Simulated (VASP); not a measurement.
A run of VASP 6.6.1 is set up as follows.

Contents of INCAR:

```
SYSTEM = MnB6
PREC     = Accurate       ! precision mode
ENCUT    = 520            ! plane-wave cutoff, eV
EDIFF    = 1E-7           ! SCF threshold, eV
ISMEAR   = 0              ! smearing method
SIGMA    = 0.1            ! smearing width, eV
LREAL    = .False.        ! projectors in reciprocal space
LASPH    = .True.         ! aspherical terms in the spheres
NELM     = 80             ! most SCF steps
ALGO     = Normal         ! electronic algorithm
ISIF     = 2              ! what is computed and relaxed
LWAVE    = .False.        ! write WAVECAR
LCHARG   = .True.         ! write CHGCAR
GGA      = PE             ! functional
LELF     = .True.         ! ELF
LVHAR    = .True.       
NBANDS   = 24             ! bands
```

The input KPOINTS:

```
Automatic mesh
0
Gamma
  12 12 6
  0 0 0
```

File POSCAR:

```
MnB6
1.0
    3.5663366661      0.0000000000      0.0000000000
   -1.7831683330      3.0885381513      0.0000000000
    0.0000000000      0.0000000000      5.3991537001
Mn B
1 6
Direct
    0.0000000000      0.0000000000      0.5000000000
    0.5000000000      0.5000000000      0.2985372164
    0.0000000000      0.5000000000      0.2985372164
    0.5000000000      0.0000000000      0.2985372164
    0.0000000000      0.5000000000      0.7014627836
    0.5000000000      0.0000000000      0.7014627836
    0.5000000000      0.5000000000      0.7014627836
```

Potentials or basis: VASP PAW PBE potentials, release 64 (Mn_pv, B).

Run with:

```console
$ cat potpaw_PBE.64/Mn_pv/POTCAR potpaw_PBE.64/B/POTCAR > POTCAR
$ mpirun -np 1 vasp_std > vasp.out
```

What does it give for the pressure?

0.0 GPa.

What does it give for the band gap on the k mesh?

Zero (an odd number of electrons rules out a gap without spin polarisation).

Forces in eV/Å, atoms in the order of the input:
```
Mn   0.000  0.000  0.000
B    0.000  0.000 -0.003
B    0.000  0.000 -0.003
B    0.000  0.000 -0.003
B    0.000  0.000  0.003
B    0.000  0.000  0.003
B    0.000  0.000  0.003
```

Caveat: this functional lacks dispersion, which binds layers or chains, so the pressure and a relaxed spacing across them are unreliable; the run has no spin polarisation. Spin polarisation is off, so any magnetic state and its effect on volume and gap are missing.

Time and hardware: the PBE single point behind this (7 atoms in its input) took 3.1 min of wall time on one MPI rank of Intel Xeon 8259CL. The host was shared, so the time is rough.
